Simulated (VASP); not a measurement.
# CoO (rocksalt type) (Fm-3m) in VASP: notebook

CoO (rocksalt type) is run at these levels: PBE; tasks: single point.

Everything below comes from runs of VASP 6.6.1. Logs are shortened: lines on timing, memory, paths and dates and some standing lists are left out, and cuts for length are marked.

**1. The cell of the first run**

The structure is cubic, space group Fm-3m (No. 225). The conventional cell has a = 4.190 Å, b = 4.190 Å, c = 4.190 Å, α = 90.00°, β = 90.00°, γ = 90.00°. Within 2.8 Å of Co (site symmetry m-3m) lie 6 O at 2.10 Å. Within 2.8 Å of O (site symmetry m-3m) lie 6 Co at 2.10 Å.

**2. Single point, PBE, collinear spin, ferromagnetic start (volume scaled by 0.96)**

The input, INCAR:

```
SYSTEM = CoO
ALGO = Normal
EDIFF = 1E-6
ENCUT = 520
GGA = PE
ISIF = 2
ISMEAR = -1
ISPIN = 2
LASPH = .True.
LCHARG = .False.
LMAXMIX = 4
LORBIT = 11
LREAL = .False.
LWAVE = .False.
MAGMOM = 2 0
NBANDS = 18
NELM = 150
PREC = Accurate
SIGMA = 0.08
```

The input, KPOINTS:

```
k-points
0
Gamma
  13 13 13
  0 0 0
```

The input, POSCAR:

```
CoO
1.0
    0.0000000000      2.0950741128      2.0950741128
    2.0950741128      0.0000000000      2.0950741128
    2.0950741128      2.0950741128      0.0000000000
Co O
1 1
Direct
    0.0000000000      0.0000000000      0.0000000000
    0.5000000000      0.5000000000      0.5000000000
```

Potentials or basis: VASP PAW PBE potentials, release 64 (Co, O).

Command:

```bash
$ cat potpaw_PBE.64/Co/POTCAR potpaw_PBE.64/O/POTCAR > POTCAR
$ mpirun -np 1 vasp_std > vasp.out
```

OUTCAR:

```text
SYSTEM = CoO
   EDIFF = 1E-6
   ENCUT = 520
   GGA = PE
   ISIF = 2
   ISMEAR = -1
   ISPIN = 2
   LASPH = .True.
   LORBIT = 11
   LREAL = .False.
   NELM = 150
   PREC = Accurate

 ion  position               nearest neighbor table
   1  0.000  0.000  0.000-   2 2.10   2 2.10   2 2.10   2 2.10   2 2.10   2 2.10
   2  0.500  0.500  0.500-   1 2.10   1 2.10   1 2.10   1 2.10   1 2.10   1 2.10

  LATTYP: Found a face centered cubic cell.
 ALAT       =     4.1901482256

  Lattice vectors:

 A1 = (   0.0000000000,   2.0950741128,   2.0950741128)
 A2 = (   2.0950741128,   0.0000000000,   2.0950741128)
 A3 = (   2.0950741128,   2.0950741128,   0.0000000000)

Analysis of symmetry for initial positions (statically):
=====================================================================
 Subroutine PRICEL returns:
 Original cell was already a primitive cell.

 Routine SETGRP: Setting up the symmetry group for a
 face centered cubic supercell.

 Subroutine GETGRP returns: Found 48 space group operations
 (whereof 48 operations were pure point group operations)
 out of a pool of 48 trial point group operations.

The static configuration has the point symmetry O_h .

Analysis of symmetry for dynamics (positions and initial velocities):
=====================================================================
 Subroutine PRICEL returns:
 Original cell was already a primitive cell.

 Routine SETGRP: Setting up the symmetry group for a
 face centered cubic supercell.

 Subroutine GETGRP returns: Found 48 space group operations
 (whereof 48 operations were pure point group operations)
 out of a pool of 48 trial point group operations.

The dynamic configuration has the point symmetry O_h .

Analysis of structural, dynamic, and magnetic symmetry:
=====================================================================
 Subroutine PRICEL returns:
 Original cell was already a primitive cell.

 Routine SETGRP: Setting up the symmetry group for a
 face centered cubic supercell.

 Subroutine GETGRP returns: Found 48 space group operations
 (whereof 48 operations were pure point group operations)
 out of a pool of 48 trial point group operations.

The overall configuration has the point symmetry O_h .

 Subroutine INISYM returns: Found 48 space group operations
 (whereof 48 operations are pure point group operations),
 and found     1 'primitive' translations

----------------------------------------------------------------------------------------

                                     Primitive cell

[... 106 lines left out ...]
   EFERMI_NEDOS =   21; number of points for ismear=-14 and -15
   IALGO  =     38    algorithm
   IMIX   =      4    mixing-type and parameters
     AMIX     =   0.40;   BMIX     =  1.00
     AMIX_MAG =   1.60;   BMIX_MAG =  1.00
  volume/ion in A,a.u.               =       9.20        62.06
  Fermi-wavevector in a.u.,A,eV,Ry     =   1.529546  2.890423 31.830977  2.339511
  Thomas-Fermi vector in A             =   2.637152
   LORBIT       =     11    0 simple, 1 ext, 2 COOP (PROOUT), +10 PAW based schemes
   GGA     = PE    functional components
   LHFCALC =     F    Hartree Fock is set to
   AEXX    =    0.0000 exact exchange contribution
   IVDW    =     0    specifies the selected vdW correction
   LEPSILON=     F    determine dielectric tensor
   LRPA    =     F    only Hartree local field effects (RPA)
 spin polarized calculation
  energy-cutoff  :      520.00
  volume of cell :       18.39
 maximum number of plane-waves:       531
 NGX is ok and might be reduce to    24
   NGX = 11   NGY = 11   NGZ = 11

 number of electron      14.9999997 magnetization       2.6813312

 Free energy of the ion-electron system (eV)
  ---------------------------------------------------
  ext. energy  EPLUGINS =         0.00000000
  ---------------------------------------------------
  free energy    TOTEN  =       -13.07592141 eV

  energy without entropy =      -12.99279174  energy(sigma->0) =      -13.03435657

 E-fermi :   8.6186     XC(G=0): -12.6947

 val. band max:        8.6174975400   @ k =  -0.3077   0.1538   0.0000
 cond. band min:       8.6202917943   @ k =   0.3077   0.2308   0.0000
 fundamental gap:      0.0027942544
 Fermi energy:         8.6185556598

 spin component 1

 k-point     1 :       0.0000    0.0000    0.0000
  band No.  band energies     occupation
      1     -12.0501      1.00000
      2       5.2688      1.00000
      3       5.2688      1.00000
      4       5.2688      1.00000
      5       5.4375      1.00000
      6       5.4375      1.00000
[... 493 lines left out ...]
     17      36.1139      0.00000
     18      37.6178      0.00000

 [... further k-points ...]

 spin component 2

 k-point     1 :       0.0000    0.0000    0.0000
  band No.  band energies     occupation
      1     -11.6329      1.00000
      2       5.7339      1.00000
      3       5.7339      1.00000
      4       5.7339      1.00000
      5       7.4063      1.00000
      6       7.4064      1.00000
[... 493 lines left out ...]
     17      36.4829      0.00000
     18      38.0996      0.00000

 [... further k-points ...]
[... 5 lines left out ...]
  --------------------------------------------------------------------------------------
  -------------------------------------------------------------------------------------
  Total        0.7198750      0.7198750      0.7198750      0.0000000      0.0000000     -0.0000000
  in kB       62.7103928     62.7103928     62.7103928      0.0000000      0.0000000     -0.0000000
  external PRESSURE =      62.7103928 kB  Pullay stress =       0.0000000 kB

 VOLUME and BASIS-vectors are now :
 -----------------------------------------------------------------------------
  energy-cutoff  :      520.00
  volume of cell :       18.39
      direct lattice vectors                 reciprocal lattice vectors
     0.000000000  2.095074113  2.095074113    -0.238655042  0.238655042  0.238655042
     2.095074113  0.000000000  2.095074113     0.238655042 -0.238655042  0.238655042
     2.095074113  2.095074113  0.000000000     0.238655042  0.238655042 -0.238655042

 POSITION                                       TOTAL-FORCE (eV/Angst)
 -----------------------------------------------------------------------------------
      0.00000      0.00000      0.00000         0.000000      0.000000      0.000000
      2.09507      2.09507      2.09507        -0.000000     -0.000000     -0.000000
 -----------------------------------------------------------------------------------
    total drift:                                0.000000     -0.000000     -0.000000

  FREE ENERGIE OF THE ION-ELECTRON SYSTEM (eV)
  ---------------------------------------------------
  free  energy   TOTEN  =       -13.0759214060 eV

  energy  without entropy=      -12.9927917365  energy(sigma->0) =      -13.03435657

 total charge

# of ion       s       p       d       tot
------------------------------------------
    1        0.307   0.388   7.196   7.891
    2        1.558   3.441   0.000   4.998
--------------------------------------------------
tot          1.864   3.829   7.196  12.889

 magnetization (x)

# of ion       s       p       d       tot
------------------------------------------
    1        0.021   0.019   2.356   2.395
    2        0.029   0.213   0.000   0.242
--------------------------------------------------
tot          0.050   0.231   2.356   2.637
```

OSZICAR:

```text
N       E                     dE             d eps       ncg     rms          rms(c)
DAV:   1     0.754177361349E+02    0.75418E+02   -0.65955E+03  6394   0.970E+02
DAV:   2    -0.108371469661E+02   -0.86255E+02   -0.74751E+02  6328   0.222E+02
DAV:   3    -0.153462905759E+02   -0.45091E+01   -0.43442E+01  7020   0.535E+01
DAV:   4    -0.153913527168E+02   -0.45062E-01   -0.45021E-01  7438   0.511E+00
DAV:   5    -0.153923656736E+02   -0.10130E-02   -0.10128E-02  7394   0.750E-01    0.165E+01
DAV:   6    -0.142039836775E+02    0.11884E+01   -0.14626E+01  7756   0.586E+01    0.184E+01
DAV:   7    -0.131575170575E+02    0.10465E+01   -0.57684E+00  7506   0.445E+01    0.775E+00
DAV:   8    -0.130854585787E+02    0.72058E-01   -0.31536E-01  8536   0.861E+00    0.411E+00
DAV:   9    -0.130812133918E+02    0.42452E-02   -0.11197E-01  9324   0.564E+00    0.182E+00
DAV:  10    -0.130772690491E+02    0.39443E-02   -0.27820E-02  9098   0.305E+00    0.708E-01
DAV:  11    -0.130759697025E+02    0.12993E-02   -0.14805E-02  8446   0.200E+00    0.215E-01
DAV:  12    -0.130759171779E+02    0.52525E-04   -0.15169E-03  8256   0.467E-01    0.472E-02
DAV:  13    -0.130759156895E+02    0.14883E-05   -0.81937E-05  7460   0.740E-02    0.253E-02
DAV:  14    -0.130759215634E+02   -0.58739E-05   -0.58793E-06  7188   0.483E-02    0.206E-02
DAV:  15    -0.130759214060E+02    0.15745E-06   -0.22862E-06  6572   0.133E-02
   1 F= -.13075921E+02 E0= -.13034357E+02  d E =-.831297E-01  mag=     2.6814
```

It took 24 s on 1 thread of Intel Xeon 6975P-C (Granite Rapids), shared host; peak memory 0.18 GiB.

What came out:

```
Free energy                                           : -13.0759 eV
Pressure                                              : 6.3 GPa
Net moment                                            : 2.68 μB per cell
Site moments                                          : Co +2.40; O +0.24 μB
Valence electrons inside the program's atomic spheres : Co 7.89; O 5.00
```

Levels at points of the mesh, in eV from the Fermi level:
Spin up:
```
           k point  band 5  band 6  band 7  band 8  band 9  band 10  band 11  band 12  band 13  band 14
(0.00, 0.00, 0.00)   -3.18   -3.18   -3.01   -3.01   -3.01     1.28    17.01    18.55    18.55    18.55
```
Spin down:
| k point | band 4 | band 5 | band 6 | band 7 | band 8 | band 9 |
| --- | --- | --- | --- | --- | --- | --- |
| (0.00, 0.00, 0.00) | -2.88 | -1.21 | -1.21 | -1.21 | -0.01 | -0.01 |

Caveat: the cell differs from its parent crystal (volume scaled by 0.96); a cell with one magnetic atom can't hold antiferromagnetic order, which such compounds often take; semilocal functionals often make such compounds metallic where correlation or magnetic order opens a gap, which also shifts bond lengths.

**3. Single point, PBE, collinear spin, ferromagnetic start (volume scaled by 0.98)**

The input, INCAR:

```
  ALGO = Normal
  EDIFF = 1E-7
  ENCUT = 520
  GGA = PE
  ISIF = 2
  ISMEAR = -1
  ISPIN = 2
  LASPH = True
  LCHARG = False
  LMAXMIX = 4
  LORBIT = 11
  LREAL = False
  LWAVE = False
  MAGMOM = 2 0
  NBANDS = 18
  NELM = 150
  PREC = Accurate
  SIGMA = 0.08
```

The input, KPOINTS:

```
k-points
0
Gamma
  13 13 13
```

The input, POSCAR:

```
CoO
1.0
    0.0000000000      2.1095233564      2.1095233564
    2.1095233564      0.0000000000      2.1095233564
    2.1095233564      2.1095233564      0.0000000000
Co O
1 1
Direct
    0.0000000000      0.0000000000      0.0000000000
    0.5000000000      0.5000000000      0.5000000000
```

Potentials or basis: VASP PAW PBE potentials, release 64 (Co, O).

Command:

```bash
$ cat potpaw_PBE.64/Co/POTCAR potpaw_PBE.64/O/POTCAR > POTCAR
$ mpirun -np 1 vasp_std > vasp.out
```

Run time: 30 s. Hardware: 1 thread of Intel Xeon 6975P-C (Granite Rapids), shared host; peak memory 0.18 GiB.

The run converged. Its results:

| Property | Result |
| --- | --- |
| Free energy | -13.0870 eV |
| Pressure | 2.7 GPa |
| Net moment | 2.77 μB per cell |
| Site moments | Co +2.46; O +0.26 μB |
| Valence electrons inside the program's atomic spheres | Co 7.85; O 4.99 |

Levels at points of the mesh, in eV from the Fermi level:
Spin up:
| k point | band 6 | band 7 | band 8 | band 9 | band 10 | band 11 | band 12 | band 13 |
| --- | --- | --- | --- | --- | --- | --- | --- | --- |
| (0.00, 0.00, 0.00) | -3.21 | -3.03 | -3.03 | -3.03 | 1.16 | 16.95 | 18.38 | 18.38 |
Spin down:
| k point | band 2 | band 3 | band 4 | band 5 | band 6 | band 7 | band 8 | band 9 | band 10 | band 11 |
| --- | --- | --- | --- | --- | --- | --- | --- | --- | --- | --- |
| (0.00, 0.00, 0.00) | -2.74 | -2.74 | -2.74 | -1.16 | -1.16 | -1.16 | 0.03 | 0.03 | 1.67 | 16.87 |

Caveat: the cell differs from its parent crystal (volume scaled by 0.98); a cell with one magnetic atom can't hold antiferromagnetic order, which such compounds often take; semilocal functionals often make such compounds metallic where correlation or magnetic order opens a gap, which also shifts bond lengths.

**4. Single point, PBE, collinear spin, ferromagnetic start**

This run uses another cell than the first one, of 9.58 Å³/atom, 1.042 times its volume.

The input, INCAR:

```
  ALGO = Normal
  EDIFF = 1E-6
  ENCUT = 520
  GGA = PE
  ISIF = 2
  ISMEAR = -1
  ISPIN = 2
  LASPH = True
  LCHARG = True
  LELF = True
  LMAXMIX = 4
  LORBIT = 11
  LREAL = False
  LVHAR = True
  LWAVE = False
  MAGMOM = 2 0
  NBANDS = 18
  NELM = 150
  PREC = Accurate
  SIGMA = 0.08
```

KPOINTS is that of step 3.

The input, POSCAR:

```
CoO
1.0
    0.0000000000      2.1237773250      2.1237773250
    2.1237773250      0.0000000000      2.1237773250
    2.1237773250      2.1237773250      0.0000000000
Co O
1 1
Direct
    0.0000000000      0.0000000000      0.0000000000
    0.5000000000      0.5000000000      0.5000000000
```

Command:

```bash
$ cat potpaw_PBE.64/Co/POTCAR potpaw_PBE.64/O/POTCAR > POTCAR
$ mpirun -np 1 vasp_std > vasp.out
```

Wall time 33 s (1 thread of Intel Xeon 6975P-C (Granite Rapids), shared host); peak memory 0.17 GiB.

Results (log left out):

```
Free energy                                           : -13.0899 eV
Pressure                                              : -0.5 GPa
Net moment                                            : 2.84 μB per cell
Site moments                                          : Co +2.51; O +0.28 μB
Valence electrons inside the program's atomic spheres : Co 7.81; O 4.98
```

Levels at points of the mesh, in eV from the Fermi level:
Spin up:
| k point | band 6 | band 7 | band 8 | band 9 | band 10 | band 11 | band 12 | band 13 |
| --- | --- | --- | --- | --- | --- | --- | --- | --- |
| (0.00, 0.00, 0.00) | -3.15 | -3.03 | -3.03 | -3.03 | 1.06 | 16.89 | 18.22 | 18.22 |
Spin down:
| k point | band 2 | band 3 | band 4 | band 5 | band 6 | band 7 | band 8 | band 9 | band 10 | band 11 |
| --- | --- | --- | --- | --- | --- | --- | --- | --- | --- | --- |
| (0.00, 0.00, 0.00) | -2.62 | -2.62 | -2.62 | -1.11 | -1.11 | -1.11 | 0.06 | 0.06 | 1.58 | 16.81 |

Caveat: a cell with one magnetic atom can't hold antiferromagnetic order, which such compounds often take; semilocal functionals often make such compounds metallic where correlation or magnetic order opens a gap, which also shifts bond lengths. With open d or f shells a metallic result of PBE can be an artefact of self-interaction; +U or a hybrid may open a gap.

(Part 1 of 2 ends here.)
